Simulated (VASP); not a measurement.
Here is a VASP 6.6.1 calculation.

INCAR

```
PREC = Accurate
ENCUT = 500
EDIFF = 1E-6
ISMEAR = 0
SIGMA = 0.1
LREAL = False
LASPH = True
NELM = 120
ALGO = Normal
ISIF = 2
LWAVE = False
LCHARG = False
GGA = PS
NBANDS = 8
GGA_COMPAT = False
```

File KPOINTS:

```
regular mesh
0
Gamma
  8 8 8
```

POSCAR

```
P
1.0
    2.4222762110      0.0000000000      0.0000000000
    0.0000000000      2.4222762110      0.0000000000
    0.0000000000      0.0000000000      2.4222762110
P
1
Direct
    0.0000000000      0.0000000000      0.0000000000
```

Potentials or basis: VASP PAW PBE potentials, release 64 (P).

Command:

```sh
$ cat potpaw_PBE.64/P/POTCAR > POTCAR
$ mpirun -np 1 vasp_std > vasp.out
```

(1) What does it give for the pressure?

(2) Predict the band gap on the k mesh.

Answers

(1) -0.2 GPa.

(2) zero (an odd number of electrons rules out a gap without spin polarisation).

Caveat: the PAW data sets were made with another functional, which shifts forces and pressure a little.

Time and hardware: the PBEsol single point behind this took 5.8 s of wall time on one MPI rank of AMD EPYC 7R43 (Zen 3). The host was shared, so the time is rough.
